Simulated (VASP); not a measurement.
# Sr in VASP: notebook

Runs on Sr. Level: PBEsol. Tasks: single point.

Program: VASP 6.6.1. These are calculated values, not measurements. Logs are shortened: lines on timing, memory, paths and dates and some standing lists are left out, and cuts for length are marked.

### 1 The cell of the first run

The cell holds a slab with vacuum, 6 atoms: a = 4.195 Å, b = 6.879 Å, c = 24.687 Å, α = 90.00°, β = 90.00°, γ = 90.00°.

### 2 Single point, PBEsol

The input, INCAR:

```
SYSTEM = Sr
  PREC = Accurate
  ENCUT = 520
  EDIFF = 1E-6
  ISMEAR = 0
  SIGMA = 0.1
  LREAL = .False.
  LASPH = .True.
  NELM = 100
  ALGO = Fast
  ISIF = 2
  LWAVE = .False.
  LCHARG = .True.
  LDIPOL = .True.
  IDIPOL = 3
  DIPOL = 0.5 0.5 0.500
  GGA = PS
  LELF = .True.
  LVHAR = .True.
  LVACPOTAV = .True.
  NBANDS = 39
```

The input, KPOINTS:

```
regular mesh
0
Gamma
  8 5 1
  0 0 0
```

The input, POSCAR:

```
Sr
1.0
    4.1945373091      0.0000000000      0.0000000000
    0.0000000000      6.8785252691      0.0000000000
    0.0000000000      0.0000000000     24.6868689782
Sr
6
Direct
    0.0000000000      0.2500000000      0.3038052337
    0.0000000000      0.7500000000      0.4019026169
    0.5000000000      0.2500000000      0.4509513084
    0.5000000000      0.7500000000      0.5490486916
    0.0000000000      0.2500000000      0.5980973831
    0.0000000000      0.7500000000      0.6961947663
```

Potentials or basis: VASP PAW PBE potentials, release 64 (Sr_sv).

On the command line:

```bash
cat potpaw_PBE.64/Sr_sv/POTCAR > POTCAR
mpirun -np 1 vasp_std > vasp.out
```

OUTCAR:

```text
SYSTEM = Sr
   PREC = Accurate
   ENCUT = 520
   EDIFF = 1E-6
   ISMEAR = 0
   LREAL = .False.
   LASPH = .True.
   NELM = 100
   ISIF = 2
   GGA = PS

 ion  position               nearest neighbor table
   1  0.000  0.250  0.304-   3 4.19   3 4.19   2 4.21   2 4.21
   2  0.000  0.750  0.402-   4 4.19   4 4.19   3 4.21   3 4.21   3 4.21   3 4.21   1 4.21   1 4.21

   3  0.500  0.250  0.451-   5 4.19   5 4.19   1 4.19   1 4.19   2 4.21   2 4.21   2 4.21   2 4.21
                             4 4.21   4 4.21
   4  0.500  0.750  0.549-   2 4.19   2 4.19   6 4.19   6 4.19   5 4.21   5 4.21   5 4.21   5 4.21
                             3 4.21   3 4.21
   5  0.000  0.250  0.598-   3 4.19   3 4.19   4 4.21   4 4.21   4 4.21   4 4.21   6 4.21   6 4.21

   6  0.000  0.750  0.696-   4 4.19   4 4.19   5 4.21   5 4.21

  LATTYP: Found a simple orthorhombic cell.
 ALAT       =     4.1945373091
 B/A-ratio  =     1.6398770024
 C/A-ratio  =     5.8854808431

  Lattice vectors:

 A1 = (   4.1945373091,   0.0000000000,   0.0000000000)
 A2 = (   0.0000000000,   6.8785252691,   0.0000000000)
 A3 = (   0.0000000000,   0.0000000000,  24.6868689782)

Analysis of symmetry for initial positions (statically):
=====================================================================
 Subroutine PRICEL returns:
 Original cell was already a primitive cell.

 Routine SETGRP: Setting up the symmetry group for a
 simple orthorhombic supercell.

 Subroutine GETGRP returns: Found  8 space group operations
 (whereof  4 operations were pure point group operations)
 out of a pool of  8 trial point group operations.

The static configuration has the point symmetry C_2h.
 The point group associated with its full space group is D_2h.

Analysis of symmetry for dynamics (positions and initial velocities):
=====================================================================
 Subroutine PRICEL returns:
 Original cell was already a primitive cell.

 Routine SETGRP: Setting up the symmetry group for a
 simple orthorhombic supercell.

 Subroutine GETGRP returns: Found  8 space group operations
 (whereof  4 operations were pure point group operations)
 out of a pool of  8 trial point group operations.

The dynamic configuration has the point symmetry C_2h.
 The point group associated with its full space group is D_2h.

 Subroutine INISYM returns: Found  8 space group operations
 (whereof  4 operations are pure point group operations),
 and found     1 'primitive' translations

----------------------------------------------------------------------------------------

                                     Primitive cell

  volume of cell :     712.2712

  direct lattice vectors                    reciprocal lattice vectors
     4.194537309  0.000000000  0.000000000     0.238405318  0.000000000  0.000000000
     0.000000000  6.878525269  0.000000000     0.000000000  0.145379999  0.000000000
     0.000000000  0.000000000 24.686868978     0.000000000  0.000000000  0.040507364

  length of vectors
     4.194537309  6.878525269 24.686868978     0.238405318  0.145379999  0.040507364

  position of ions in fractional coordinates (direct lattice)
     0.000000000  0.250000000  0.303805234
     0.000000000  0.750000000  0.401902617
     0.500000000  0.250000000  0.450951308
     0.500000000  0.750000000  0.549048692
     0.000000000  0.250000000  0.598097383
     0.000000000  0.750000000  0.696194766

  ion indices of the primitive-cell ions
   primitive index   ion index
                 1           1
                 2           2
                 3           3
                 4           4
                 5           5
                 6           6

----------------------------------------------------------------------------------------

 KPOINTS: regular mesh

Automatic generation of k-mesh.
 Grid dimensions read from file:
 generate k-points for:    8    5    1

 Generating k-lattice:

  Cartesian coordinates                     Fractional coordinates (reciprocal lattice)
     0.029800665  0.000000000  0.000000000     0.125000000  0.000000000  0.000000000
     0.000000000  0.029076000  0.000000000     0.000000000  0.200000000  0.000000000
     0.000000000  0.000000000  0.040507364     0.000000000  0.000000000  1.000000000

  Length of vectors
     0.029800665  0.029076000  0.040507364

  Shift w.r.t. Gamma in fractional coordinates (k-lattice)
     0.000000000  0.000000000  0.000000000

 Subroutine IBZKPT returns following result:
 ===========================================

 Found     15 irreducible k-points:

 Following reciprocal coordinates:
            Coordinates               Weight
  0.000000  0.000000  0.000000      1.000000
  0.125000  0.000000  0.000000      2.000000
  0.250000  0.000000  0.000000      2.000000
  0.375000  0.000000  0.000000      2.000000
  0.500000  0.000000  0.000000      1.000000
  0.000000  0.200000  0.000000      2.000000
  0.125000  0.200000  0.000000      4.000000
  0.250000  0.200000  0.000000      4.000000
  0.375000  0.200000  0.000000      4.000000
  0.500000  0.200000  0.000000      2.000000
  0.000000  0.400000  0.000000      2.000000
  0.125000  0.400000  0.000000      4.000000
  0.250000  0.400000  0.000000      4.000000
  0.375000  0.400000  0.000000      4.000000
  0.500000  0.400000  0.000000      2.000000
   k-points           NKPTS =     15   k-points in BZ     NKDIM =     15   number of bands    NBANDS=     39
   number of dos      NEDOS =    301   number of ions     NIONS =      6
   total plane-waves  NPLWV = 331776
   dimension x,y,z NGX =    32 NGY =   54 NGZ =  192
   dimension x,y,z NGXF=    64 NGYF=  108 NGZF=  384
   ions per type =               6
   NGX,Y,Z   is equivalent  to a cutoff of  12.68, 13.05, 12.93 a.u.
   NGXF,Y,Z  is equivalent  to a cutoff of  25.37, 26.10, 25.86 a.u.
 SYSTEM =  Sr
   PREC   = accura    normal or accurate (medium, high low for compatibility)
   ISTART =      0    job   : 0-new  1-cont  2-samecut
   ICHARG =      2    charge: 1-file 2-atom 10-const
   ISPIN  =      1    spin polarized calculation?
   LNONCOLLINEAR =      F non collinear calculations
   LSORBIT =      F    spin-orbit coupling
   LASPH  =      T    aspherical Exc in radial PAW
   ENCUT  =  520.0 eV  38.22 Ry    6.18 a.u.   7.80 12.79 45.90*2*pi/ulx,y,z
   NELM   =    100;   NELMIN=  2; NELMDL= -5     # of ELM steps
   EDIFF  = 0.1E-05   stopping-criterion for ELM
   LREAL  =      F    real-space projection
   EDIFFG = 0.1E-04   stopping-criterion for IOM
   NSW    =      0    number of steps for IOM
   IBRION =     -1    ionic relax: 0-MD 1-quasi-New 2-CG
   NFREE  =      0    steps in history (QN), initial steepest desc. (CG)
   ISIF   =      2    stress and relaxation
   ISYM   =      2    0-nonsym 1-usesym 2-fastsym
   POTIM  = 0.5000    time-step for ionic-motion
   TEBEG  =    0.0;   TEEND  =   0.0 temperature during run
   PSTRESS=    0.0 pullay stress
   NELECT =      60.0000    total number of electrons
   NUPDOWN=      -1.0000    fix difference up-down
   EMIN   =  10.00;   EMAX   =-10.00  energy-range for DOS
   EFERMI =   0.00;   METHOD = LEGACY
   ISMEAR =     0;   SIGMA  =   0.10  broadening in eV -4-tet -1-fermi 0-gaus
   EFERMI_NEDOS =   21; number of points for ismear=-14 and -15
   IALGO  =     68    algorithm
   IMIX   =      4    mixing-type and parameters
     AMIX     =   0.40;   BMIX     =  1.00
     AMIX_MAG =   1.60;   BMIX_MAG =  1.00
  volume/ion in A,a.u.               =     118.71       801.11
  Fermi-wavevector in a.u.,A,eV,Ry     =   0.717646  1.356154  7.007210  0.515015
  Thomas-Fermi vector in A             =   1.806379
   LORBIT       =      0    0 simple, 1 ext, 2 COOP (PROOUT), +10 PAW based schemes
   GGA     = PS    functional components
   LHFCALC =     F    Hartree Fock is set to
   AEXX    =    0.0000 exact exchange contribution
   IVDW    =     0    specifies the selected vdW correction
   LEPSILON=     F    determine dielectric tensor
   LRPA    =     F    only Hartree local field effects (RPA)
 non-spin polarized calculation
 RMM-DIIS sequential band-by-band and
 Gauss-broadening in eV      SIGMA  =   0.10
  energy-cutoff  :      520.00
  volume of cell :      712.27
 maximum number of plane-waves:     19224
 NGX is ok and might be reduce to    32

 dipolmoment           0.000000      0.000000     -0.000000 electrons x Angstroem

 number of electron      60.0000000 magnetization

 dipolmoment           0.000000      0.000000      0.000000 electrons x Angstroem

 Free energy of the ion-electron system (eV)
  ---------------------------------------------------
  ext. energy  EPLUGINS =         0.00000000
  ---------------------------------------------------
  free energy    TOTEN  =        -9.17564747 eV

  energy without entropy =       -9.12038085  energy(sigma->0) =       -9.14801416

 E-fermi :  -0.4762     XC(G=0):  -4.1639

 val. band max:       -0.4769384734   @ k =   0.5000   0.2000   0.0000
 cond. band min:      -0.4481576453   @ k =   0.3750   0.2000   0.0000
 fundamental gap:      0.0287808281
 Fermi energy:        -0.4762122354

 k-point     1 :       0.0000    0.0000    0.0000
  band No.  band energies     occupation
      1     -37.8378      2.00000
      2     -37.8378      2.00000
      3     -37.1760      2.00000
      4     -37.1758      2.00000
      5     -36.8312      2.00000
      6     -36.8255      2.00000
[... 31 lines left out ...]
     38       1.2586      0.00000
     39       1.2771      0.00000

 k-point     2 :       0.1250    0.0000    0.0000
  band No.  band energies     occupation
      1     -37.8370      2.00000
      2     -37.8370      2.00000
      3     -37.1751      2.00000
      4     -37.1749      2.00000
      5     -36.8303      2.00000
      6     -36.8246      2.00000
[... 31 lines left out ...]
     38       1.2126      0.00000
     39       1.3267      0.00000

 k-point     3 :       0.2500    0.0000    0.0000
  band No.  band energies     occupation
      1     -37.8350      2.00000
      2     -37.8350      2.00000
      3     -37.1729      2.00000
      4     -37.1728      2.00000
      5     -36.8283      2.00000
      6     -36.8226      2.00000
[... 31 lines left out ...]
     38       1.0296      0.00000
     39       1.2153      0.00000

 k-point     4 :       0.3750    0.0000    0.0000
  band No.  band energies     occupation
      1     -37.8329      2.00000
      2     -37.8329      2.00000
      3     -37.1707      2.00000
      4     -37.1707      2.00000
      5     -36.8262      2.00000
      6     -36.8205      2.00000
[... 31 lines left out ...]
     38       0.8400      0.00000
     39       1.1564      0.00000
[... 376 lines left out ...]
     38       0.4958      0.00000
     39       0.8107      0.00000

 k-point    14 :       0.3750    0.4000    0.0000
  band No.  band energies     occupation
      1     -37.8329      2.00000
      2     -37.8329      2.00000
      3     -37.1707      2.00000
      4     -37.1707      2.00000
      5     -36.8242      2.00000
      6     -36.8225      2.00000
[... 31 lines left out ...]
     38       0.7651      0.00000
     39       0.7860      0.00000

 k-point    15 :       0.5000    0.4000    0.0000
  band No.  band energies     occupation
      1     -37.8321      2.00000
      2     -37.8321      2.00000
      3     -37.1699      2.00000
      4     -37.1698      2.00000
      5     -36.8234      2.00000
      6     -36.8216      2.00000
[... 31 lines left out ...]
     38       0.6594      0.00000
     39       0.7495      0.00000

------------------------ aborting loop because EDIFF is reached ----------------------------------------

  FORCE on cell =-STRESS in cart. coord.  units (eV):
  Direction    XX          YY          ZZ          XY          YZ          ZX
  --------------------------------------------------------------------------------------
  -------------------------------------------------------------------------------------
  Total       -0.5748727     -0.9534783     -1.0187348      0.0000000      0.0000000      0.0000000
  in kB       -1.2931141     -2.1447465     -2.2915340      0.0000000      0.0000000      0.0000000
  external PRESSURE =      -1.9097982 kB  Pullay stress =       0.0000000 kB

 VOLUME and BASIS-vectors are now :
 -----------------------------------------------------------------------------
  energy-cutoff  :      520.00
  volume of cell :      712.27
      direct lattice vectors                 reciprocal lattice vectors
     4.194537309  0.000000000  0.000000000     0.238405318  0.000000000  0.000000000
     0.000000000  6.878525269  0.000000000     0.000000000  0.145379999  0.000000000
     0.000000000  0.000000000 24.686868978     0.000000000  0.000000000  0.040507364

 POSITION                                       TOTAL-FORCE (eV/Angst)
 -----------------------------------------------------------------------------------
      0.00000      1.71963      7.50000        -0.000000     -0.000000      0.132035
      0.00000      5.15889      9.92172         0.000000     -0.000000     -0.041417
      2.09727      1.71963     11.13258         0.000000     -0.000000     -0.056042
      2.09727      5.15889     13.55429         0.000000      0.000000      0.056042
      0.00000      1.71963     14.76515        -0.000000      0.000000      0.041417
      0.00000      5.15889     17.18687         0.000000      0.000000     -0.132035
 -----------------------------------------------------------------------------------
    total drift:                               -0.000000     -0.000000      0.000000

  FREE ENERGIE OF THE ION-ELECTRON SYSTEM (eV)
  ---------------------------------------------------
  free  energy   TOTEN  =        -9.1756474684 eV

  energy  without entropy=       -9.1203808545  energy(sigma->0) =       -9.14801416

 vacuum level on the upper side and lower side of the slab         1.902         1.902
```

It took 23 min on 1 thread of AMD EPYC 9R45 (Zen 5), shared host; peak memory 0.85 GiB.

Results:

| Property | Result |
| --- | --- |
| Free energy | -9.1756 eV |
| Largest force | 0.132 eV/Å |
| Band gap on the k mesh | zero (bands 30 and 31 overlap by 0.10 eV) |

Forces on the atoms (eV/Å):
```
Sr   0.000  0.000  0.132
Sr   0.000  0.000 -0.041
Sr   0.000  0.000 -0.056
Sr   0.000  0.000  0.056
Sr   0.000  0.000  0.041
Sr   0.000  0.000 -0.132
```

Caveat: the PAW data sets were made with another functional, which shifts forces and pressure a little.

### 3 Single point, PBEsol

The input, INCAR:

```
SYSTEM = Sr
PREC = Accurate ; ENCUT = 520
EDIFF = 1E-6 ; ISMEAR = 0
SIGMA = 0.1 ; LREAL = .False.
LASPH = .True. ; NELM = 100
ALGO = Fast ; ISIF = 2
LWAVE = .False. ; LCHARG = .False.
LDIPOL = .True. ; IDIPOL = 3
DIPOL = 0.5 0.5 0.500 ; GGA = PS
NBANDS = 39
```

KPOINTS is that of step 2.

The input, POSCAR:

```
Sr
1.0
    4.1945373091      0.0000000000      0.0000000000
    0.0000000000      6.8785252691      0.0000000000
    0.0000000000      0.0000000000     24.6868689782
Sr
6
Direct
    0.0000000000      0.2500000000      0.3093442338
    0.0000000000      0.7500000000      0.4013102064
    0.5000000000      0.2500000000      0.4518763246
    0.5000000000      0.7500000000      0.5481236908
    0.0000000000      0.2500000000      0.5986897911
    0.0000000000      0.7500000000      0.6906557533
```

Potentials or basis: VASP PAW PBE potentials, release 64 (Sr_sv).

On the command line:

```bash
cat potpaw_PBE.64/Sr_sv/POTCAR > POTCAR
mpirun -np 1 vasp_std > vasp.out
```

It took 21 min on 1 thread of AMD EPYC 9R45 (Zen 5), shared host; peak memory 0.82 GiB.

Results (log left out):

```yaml
Free_energy: -9.1932 eV
Largest_force: 0.005 eV/Å
Band_gap_on_the_k_mesh: zero (bands 30 and 31 overlap by 0.14 eV)
```

Forces on the atoms (eV/Å):
```
Sr   0.000  0.000 -0.005
Sr   0.000  0.000  0.001
Sr   0.000  0.000  0.003
Sr   0.000  0.000 -0.003
Sr   0.000  0.000 -0.001
Sr   0.000  0.000  0.005
```

Levels at points of the mesh, in eV from the Fermi level:
```tsv
k point	band 28	band 29	band 30	band 31	band 32	band 33
(0.00, 0.00, 0.00)	-1.08	-0.81	-0.22	0.05	0.14	0.19
(0.50, 0.00, 0.00)	-0.37	-0.15	0.07	0.08	0.09	0.17
```

Caveat: the PAW data sets were made with another functional, which shifts forces and pressure a little.

The gap in the log of VASP goes by the Fermi energy; the results here count the filled bands.